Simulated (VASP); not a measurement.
# Ir (Fm-3m) in VASP: further runs, part 2 of 2

VASP 6.6.1. Earlier steps stand in the parts before.

**3. Electric field gradients, r2SCAN**

This run uses another cell than the first one, of 14.06 Å³/atom.

The input, POSCAR:

```
Ir
1.0
    0.0000000000      1.9156000000      1.9156000000
    1.9156000000      0.0000000000      1.9156000000
    1.9156000000      1.9156000000      0.0000000000
Ir
1
Direct
    0.0000000000      0.0000000000      0.0000000000
```

The input, INCAR.step1:

```
SYSTEM = Ir
PREC = Accurate ; ENCUT = 440
ISMEAR = 0 ; SIGMA = 0.05
LREAL = .FALSE. ; LASPH = .TRUE.
NELM = 120 ; NBANDS = 10
GGA = PE ; ALGO = Normal
EDIFF = 1E-5 ; LWAVE = .TRUE.
LCHARG = .FALSE. ; GGA_COMPAT = .FALSE.
```

The input, INCAR.step2:

```
SYSTEM = Ir
PREC = Accurate ; ENCUT = 440
EDIFF = 1E-8 ; ISMEAR = 0
SIGMA = 0.05 ; LREAL = .FALSE.
LASPH = .TRUE. ; NELM = 120
ALGO = Normal ; ISIF = 2
LWAVE = .FALSE. ; LCHARG = .FALSE.
METAGGA = R2SCAN ; LMIXTAU = .TRUE.
LEFG = .TRUE. ; NBANDS = 10
ISTART = 1 ; GGA_COMPAT = .FALSE.
```

The input, KPOINTS:

```
regular mesh
0
G
  20 20 20
  0 0 0
```

Potentials or basis: VASP PAW PBE potentials, release 64 (Ir).

Run with:

```
> cat potpaw_PBE.64/Ir/POTCAR > POTCAR
> cp INCAR.step1 INCAR
> mpirun -np 1 vasp_std > vasp.out
> cp INCAR.step2 INCAR
> mpirun -np 1 vasp_std > vasp.out
```

OUTCAR:

```text
SYSTEM = Ir
   PREC = Accurate
   ENCUT = 440
   EDIFF = 1E-8
   ISMEAR = 0
   LREAL = .FALSE.
   LASPH = .TRUE.
   NELM = 120
   ISIF = 2
   METAGGA = R2SCAN
   ISTART = 1

 ion  position               nearest neighbor table
   1  0.000  0.000  0.000-

  LATTYP: Found a face centered cubic cell.
 ALAT       =     3.8312000000

  Lattice vectors:

 A1 = (   0.0000000000,   1.9156000000,   1.9156000000)
 A2 = (   1.9156000000,   0.0000000000,   1.9156000000)
 A3 = (   1.9156000000,   1.9156000000,   0.0000000000)

Analysis of symmetry for initial positions (statically):
=====================================================================
 Subroutine PRICEL returns:
 Original cell was already a primitive cell.

 Routine SETGRP: Setting up the symmetry group for a
 face centered cubic supercell.

 Subroutine GETGRP returns: Found 48 space group operations
 (whereof 48 operations were pure point group operations)
 out of a pool of 48 trial point group operations.

The static configuration has the point symmetry O_h .

Analysis of symmetry for dynamics (positions and initial velocities):
=====================================================================
 Subroutine PRICEL returns:
 Original cell was already a primitive cell.

 Routine SETGRP: Setting up the symmetry group for a
 face centered cubic supercell.

 Subroutine GETGRP returns: Found 48 space group operations
 (whereof 48 operations were pure point group operations)
 out of a pool of 48 trial point group operations.

The dynamic configuration has the point symmetry O_h .

 Subroutine INISYM returns: Found 48 space group operations
 (whereof 48 operations are pure point group operations),
 and found     1 'primitive' translations

----------------------------------------------------------------------------------------

                                     Primitive cell

  volume of cell :      14.0587

  direct lattice vectors                    reciprocal lattice vectors
     0.000000000  1.915600000  1.915600000    -0.261014826  0.261014826  0.261014826
     1.915600000  0.000000000  1.915600000     0.261014826 -0.261014826  0.261014826
     1.915600000  1.915600000  0.000000000     0.261014826  0.261014826 -0.261014826

  length of vectors
     2.709067500  2.709067500  2.709067500     0.452090940  0.452090940  0.452090940

  position of ions in fractional coordinates (direct lattice)
     0.000000000  0.000000000  0.000000000

  ion indices of the primitive-cell ions
   primitive index   ion index
                 1           1

----------------------------------------------------------------------------------------

 KPOINTS: regular mesh

Automatic generation of k-mesh.
 Grid dimensions read from file:
 generate k-points for:   20   20   20

 Generating k-lattice:
[... 63 lines left out ...]
   LREAL  =      F    real-space projection
   EDIFFG = 0.1E-06   stopping-criterion for IOM
   NSW    =      0    number of steps for IOM
   IBRION =     -1    ionic relax: 0-MD 1-quasi-New 2-CG
   NFREE  =      0    steps in history (QN), initial steepest desc. (CG)
   ISIF   =      2    stress and relaxation
   ISYM   =      2    0-nonsym 1-usesym 2-fastsym
   POTIM  = 0.5000    time-step for ionic-motion
   TEBEG  =    0.0;   TEEND  =   0.0 temperature during run
   PSTRESS=    0.0 pullay stress
   NELECT =       9.0000    total number of electrons
   NUPDOWN=      -1.0000    fix difference up-down
   EMIN   =  10.00;   EMAX   =-10.00  energy-range for DOS
   EFERMI =   0.00;   METHOD = LEGACY
   ISMEAR =     0;   SIGMA  =   0.05  broadening in eV -4-tet -1-fermi 0-gaus
   EFERMI_NEDOS =   21; number of points for ismear=-14 and -15
   IALGO  =     38    algorithm
   IMIX   =      4    mixing-type and parameters
     AMIX     =   0.40;   BMIX     =  1.00
     AMIX_MAG =   1.60;   BMIX_MAG =  1.00
  volume/ion in A,a.u.               =      14.06        94.87
  Fermi-wavevector in a.u.,A,eV,Ry     =   1.410937  2.666284 27.085691  1.990742
  Thomas-Fermi vector in A             =   2.532839
   LORBIT       =      0    0 simple, 1 ext, 2 COOP (PROOUT), +10 PAW based schemes
   METAGGA = R2SCAN    functional components
   LHFCALC =     F    Hartree Fock is set to
   AEXX    =    0.0000 exact exchange contribution
   IVDW    =     0    specifies the selected vdW correction
   LEPSILON=     F    determine dielectric tensor
   LRPA    =     F    only Hartree local field effects (RPA)
 non-spin polarized calculation
 Gauss-broadening in eV      SIGMA  =   0.05
  energy-cutoff  :      440.00
  volume of cell :       14.06
 maximum number of plane-waves:       306
   NGX =  9   NGY =  9   NGZ =  9

 number of electron       9.0000000 magnetization

 Free energy of the ion-electron system (eV)
  ---------------------------------------------------
  ext. energy  EPLUGINS =         0.00000000
  ---------------------------------------------------
  free energy    TOTEN  =       -52.36705209 eV

  energy without entropy =      -52.36647862  energy(sigma->0) =      -52.36676536

 E-fermi :  10.2178     XC(G=0): -15.3730

 val. band max:       10.2139129043   @ k =   0.4000   0.3500   0.0000
 cond. band min:      10.2247619948   @ k =   0.5000   0.4000   0.1000
 fundamental gap:      0.0108490905
 Fermi energy:        10.2177759159

 k-point     1 :       0.0000    0.0000    0.0000
  band No.  band energies     occupation
      1      -1.3125      2.00000
      2       6.2449      2.00000
      3       6.2449      2.00000
      4       6.2449      2.00000
      5       8.9848      2.00000
      6       8.9848      2.00000
      7      25.3771      0.00000
      8      31.2806      0.00000
      9      31.2806      0.00000
     10      31.2806      0.00000
[... 287 lines left out ...]
 k-point    24 :      -0.3500    0.0500    0.0000
  band No.  band energies     occupation
      1       1.8793      2.00000
      2       6.2702      2.00000
      3       6.3820      2.00000
      4       7.1403      2.00000
      5      10.1091      1.99788
      6      10.9308      0.00000
      7      21.1350      0.00000
      8      26.2231      0.00000
      9      31.9894      0.00000
     10      33.7390      0.00000

 [... further k-points ...]
[... 5 lines left out ...]
  --------------------------------------------------------------------------------------
  -------------------------------------------------------------------------------------
  Total        0.5642065      0.5642065      0.5642065      0.0000000      0.0000000      0.0000000
  in kB       64.2989988     64.2989988     64.2989988      0.0000000      0.0000000      0.0000000
  external PRESSURE =      64.2989988 kB  Pullay stress =       0.0000000 kB

 VOLUME and BASIS-vectors are now :
 -----------------------------------------------------------------------------
  energy-cutoff  :      440.00
  volume of cell :       14.06
      direct lattice vectors                 reciprocal lattice vectors
     0.000000000  1.915600000  1.915600000    -0.261014826  0.261014826  0.261014826
     1.915600000  0.000000000  1.915600000     0.261014826 -0.261014826  0.261014826
     1.915600000  1.915600000  0.000000000     0.261014826  0.261014826 -0.261014826

 POSITION                                       TOTAL-FORCE (eV/Angst)
 -----------------------------------------------------------------------------------
      0.00000      0.00000      0.00000        -0.000000     -0.000000      0.000000
 -----------------------------------------------------------------------------------
    total drift:                                0.000000      0.000000      0.000000

  FREE ENERGIE OF THE ION-ELECTRON SYSTEM (eV)
  ---------------------------------------------------
  free  energy   TOTEN  =       -52.3670520942 eV

  energy  without entropy=      -52.3664786216  energy(sigma->0) =      -52.36676536

 Electric field gradients (V/A^2)
---------------------------------------------------------------------
 ion       V_xx      V_yy      V_zz      V_xy      V_xz      V_yz
---------------------------------------------------------------------
   1      -0.000     0.000    -0.000     0.000     0.000     0.000
---------------------------------------------------------------------

 Electric field gradients after diagonalization (V/A^2)
 (convention: |V_zz| > |V_xx| > |V_yy|)
----------------------------------------------------------------------
 ion       V_xx      V_yy      V_zz     asymmetry (V_yy - V_xx)/ V_zz
----------------------------------------------------------------------
   1      -0.000    -0.000     0.000       0.000
----------------------------------------------------------------------

           NMR quadrupolar parameters

 Cq : quadrupolar parameter    Cq=e*Q*V_zz/h
 eta: asymmetry parameters     (V_yy - V_xx)/ V_zz
 Q  : nuclear electric quadrupole moment in mb (millibarn)
----------------------------------------------------------------------
 ion       Cq(MHz)       eta       Q (mb)
----------------------------------------------------------------------
   1       0.000       0.000       1.000
----------------------------------------------------------------------
```

Run time: 4.4 min. Hardware: 1 thread of Intel Xeon 8481C, shared host; peak memory 0.15 GiB.

What came out:

```yaml
Free_energy: -52.3671 eV
Pressure: 6.4 GPa
Band_gap_on_the_k_mesh: zero (an odd number of electrons rules out a gap without spin polarisation)
Largest_electric_field_gradient_by_atom: under 0.05 V/Å² on every atom
```

Levels at points of the mesh, in eV from the Fermi level:
| k point | band 2 | band 3 | band 4 | band 5 | band 6 | band 7 |
| --- | --- | --- | --- | --- | --- | --- |
| (0.00, 0.00, 0.00) | -3.97 | -3.97 | -3.97 | -1.23 | -1.23 | 15.16 |
| (0.50, 0.00, 0.00) | -4.13 | -4.13 | -0.65 | 1.01 | 1.01 | 7.80 |
| (0.50, 0.50, 0.00) | -7.63 | 0.92 | 1.65 | 1.65 | 1.85 | 11.23 |

Caveat: the cell stands under pressure; the PAW data sets were made with another functional, which shifts forces and pressure a little; spin-orbit coupling is left out, which moves the levels of the heavy elements.

**4. Electric field gradients, r2SCAN**

The input, POSCAR:

```
Ir
1.0
    0.0000000000      1.9220482168      1.9220482168
    1.9220482168      0.0000000000      1.9220482168
    1.9220482168      1.9220482168      0.0000000000
Ir
1
Direct
    0.0000000000      0.0000000000      0.0000000000
```

The input, INCAR.step1:

```
SYSTEM = Ir
PREC     = Accurate       ! precision mode
ENCUT    = 440            ! plane-wave cutoff, eV
ISMEAR   = 0              ! smearing method
SIGMA    = 0.05           ! smearing width, eV
LREAL    = .FALSE.        ! projectors in reciprocal space
LASPH    = .TRUE.         ! aspherical terms in the spheres
NELM     = 120            ! most SCF steps
NBANDS   = 10             ! bands
GGA      = PE             ! functional
ALGO     = Normal         ! electronic algorithm
EDIFF    = 1E-5           ! SCF threshold, eV
LWAVE    = .TRUE.         ! write WAVECAR
LCHARG   = .FALSE.        ! write CHGCAR
GGA_COMPAT= .FALSE.
```

The input, INCAR.step2:

```
SYSTEM = Ir
PREC     = Accurate       ! precision mode
ENCUT    = 440            ! plane-wave cutoff, eV
EDIFF    = 1E-8           ! SCF threshold, eV
ISMEAR   = 0              ! smearing method
SIGMA    = 0.05           ! smearing width, eV
LREAL    = .FALSE.        ! projectors in reciprocal space
LASPH    = .TRUE.         ! aspherical terms in the spheres
NELM     = 120            ! most SCF steps
ALGO     = Normal         ! electronic algorithm
ISIF     = 2              ! what is computed and relaxed
LWAVE    = .FALSE.        ! write WAVECAR
LCHARG   = .FALSE.        ! write CHGCAR
METAGGA  = R2SCAN         ! meta-GGA
LMIXTAU  = .TRUE.       
LEFG     = .TRUE.       
NBANDS   = 10             ! bands
ISTART   = 1            
GGA_COMPAT= .FALSE.
```

KPOINTS is that of step 3.

Potentials or basis: VASP PAW PBE potentials, release 64 (Ir).

Run with:

```
> cat potpaw_PBE.64/Ir/POTCAR > POTCAR
> cp INCAR.step1 INCAR
> mpirun -np 1 vasp_std > vasp.out
> cp INCAR.step2 INCAR
> mpirun -np 1 vasp_std > vasp.out
```

OUTCAR:

```text
SYSTEM = Ir
   PREC = Accurate
   ENCUT = 440
   EDIFF = 1E-8
   ISMEAR = 0
   LREAL = .FALSE.
   LASPH = .TRUE.
   NELM = 120
   ISIF = 2
   METAGGA = R2SCAN
   ISTART = 1

 ion  position               nearest neighbor table
   1  0.000  0.000  0.000-

  LATTYP: Found a face centered cubic cell.
 ALAT       =     3.8440964336

  Lattice vectors:

 A1 = (   0.0000000000,   1.9220482168,   1.9220482168)
 A2 = (   1.9220482168,   0.0000000000,   1.9220482168)
 A3 = (   1.9220482168,   1.9220482168,   0.0000000000)

Analysis of symmetry for initial positions (statically):
=====================================================================
 Subroutine PRICEL returns:
 Original cell was already a primitive cell.

 Routine SETGRP: Setting up the symmetry group for a
 face centered cubic supercell.

 Subroutine GETGRP returns: Found 48 space group operations
 (whereof 48 operations were pure point group operations)
 out of a pool of 48 trial point group operations.

The static configuration has the point symmetry O_h .

Analysis of symmetry for dynamics (positions and initial velocities):
=====================================================================
 Subroutine PRICEL returns:
 Original cell was already a primitive cell.

 Routine SETGRP: Setting up the symmetry group for a
 face centered cubic supercell.

 Subroutine GETGRP returns: Found 48 space group operations
 (whereof 48 operations were pure point group operations)
 out of a pool of 48 trial point group operations.

The dynamic configuration has the point symmetry O_h .

 Subroutine INISYM returns: Found 48 space group operations
 (whereof 48 operations are pure point group operations),
 and found     1 'primitive' translations
[... 149 lines left out ...]
  band No.  band energies     occupation
      1      -1.3762      2.00000
      2       6.1310      2.00000
      3       6.1310      2.00000
      4       6.1310      2.00000
      5       8.8258      2.00000
      6       8.8258      2.00000
      7      25.2230      0.00000
      8      31.0636      0.00000
      9      31.0636      0.00000
     10      31.0636      0.00000
[... 287 lines left out ...]
 k-point    24 :      -0.3500    0.0500    0.0000
  band No.  band energies     occupation
      1       1.8066      2.00000
      2       6.1570      2.00000
      3       6.2670      2.00000
      4       7.0083      2.00000
      5       9.9353      1.99726
      6      10.7429      0.00000
      7      20.8632      0.00000
      8      26.0373      0.00000
      9      31.6921      0.00000
     10      33.4368      0.00000

 [... further k-points ...]
[... 5 lines left out ...]
  --------------------------------------------------------------------------------------
  -------------------------------------------------------------------------------------
  Total        0.2112875      0.2112875      0.2112875      0.0000000      0.0000000     -0.0000000
  in kB       23.8375411     23.8375411     23.8375411      0.0000000      0.0000000     -0.0000000
  external PRESSURE =      23.8375411 kB  Pullay stress =       0.0000000 kB

 VOLUME and BASIS-vectors are now :
 -----------------------------------------------------------------------------
  energy-cutoff  :      440.00
  volume of cell :       14.20
      direct lattice vectors                 reciprocal lattice vectors
     0.000000000  1.922048217  1.922048217    -0.260139156  0.260139156  0.260139156
     1.922048217  0.000000000  1.922048217     0.260139156 -0.260139156  0.260139156
     1.922048217  1.922048217  0.000000000     0.260139156  0.260139156 -0.260139156

 POSITION                                       TOTAL-FORCE (eV/Angst)
 -----------------------------------------------------------------------------------
      0.00000      0.00000      0.00000         0.000000      0.000000      0.000000
 -----------------------------------------------------------------------------------
    total drift:                                0.000000      0.000000      0.000000

  FREE ENERGIE OF THE ION-ELECTRON SYSTEM (eV)
  ---------------------------------------------------
  free  energy   TOTEN  =       -52.3709851792 eV

  energy  without entropy=      -52.3704039016  energy(sigma->0) =      -52.37069454

 Electric field gradients (V/A^2)
---------------------------------------------------------------------
 ion       V_xx      V_yy      V_zz      V_xy      V_xz      V_yz
---------------------------------------------------------------------
   1      -0.000    -0.000     0.000     0.000     0.000     0.000
---------------------------------------------------------------------

 Electric field gradients after diagonalization (V/A^2)
 (convention: |V_zz| > |V_xx| > |V_yy|)
----------------------------------------------------------------------
 ion       V_xx      V_yy      V_zz     asymmetry (V_yy - V_xx)/ V_zz
----------------------------------------------------------------------
   1      -0.000    -0.000     0.000       0.000
----------------------------------------------------------------------

           NMR quadrupolar parameters

 Cq : quadrupolar parameter    Cq=e*Q*V_zz/h
 eta: asymmetry parameters     (V_yy - V_xx)/ V_zz
 Q  : nuclear electric quadrupole moment in mb (millibarn)
----------------------------------------------------------------------
 ion       Cq(MHz)       eta       Q (mb)
----------------------------------------------------------------------
   1       0.000       0.000       1.000
----------------------------------------------------------------------
```

OSZICAR.step1:

```text
N       E                     dE             d eps       ncg     rms          rms(c)
DAV:   1     0.421527571547E+02    0.42153E+02   -0.39011E+03  5264   0.705E+02
DAV:   2    -0.861590690517E+01   -0.50769E+02   -0.47783E+02  5310   0.182E+02
DAV:   3    -0.939798776965E+01   -0.78208E+00   -0.77900E+00  5984   0.275E+01
DAV:   4    -0.940474956173E+01   -0.67618E-02   -0.67608E-02  5814   0.241E+00
DAV:   5    -0.940488612367E+01   -0.13656E-03   -0.13656E-03  5882   0.324E-01    0.150E+01
DAV:   6    -0.893998887458E+01    0.46490E+00   -0.80947E-01  5724   0.110E+01    0.616E+00
DAV:   7    -0.885295620724E+01    0.87033E-01   -0.26446E-01  6076   0.578E+00    0.147E+00
DAV:   8    -0.884980018845E+01    0.31560E-02   -0.22079E-03  5512   0.495E-01    0.998E-01
DAV:   9    -0.884680531239E+01    0.29949E-02   -0.19255E-03  5792   0.603E-01    0.153E-02
DAV:  10    -0.884681056529E+01   -0.52529E-05   -0.11311E-05  6272   0.310E-02
   1 F= -.88468106E+01 E0= -.88465117E+01  d E =-.597820E-03
```

Wall time 2.1 min (1 thread of Intel Xeon 8481C, shared host); peak memory 0.16 GiB.

Results:

- Free energy: -52.3710 eV
- Pressure: 2.4 GPa
- Band gap on the k mesh: zero (an odd number of electrons rules out a gap without spin polarisation)
- Largest electric field gradient by atom: under 0.05 V/Å² on every atom

Caveat: the PAW data sets were made with another functional, which shifts forces and pressure a little; spin-orbit coupling is left out, which moves the levels of the heavy elements.
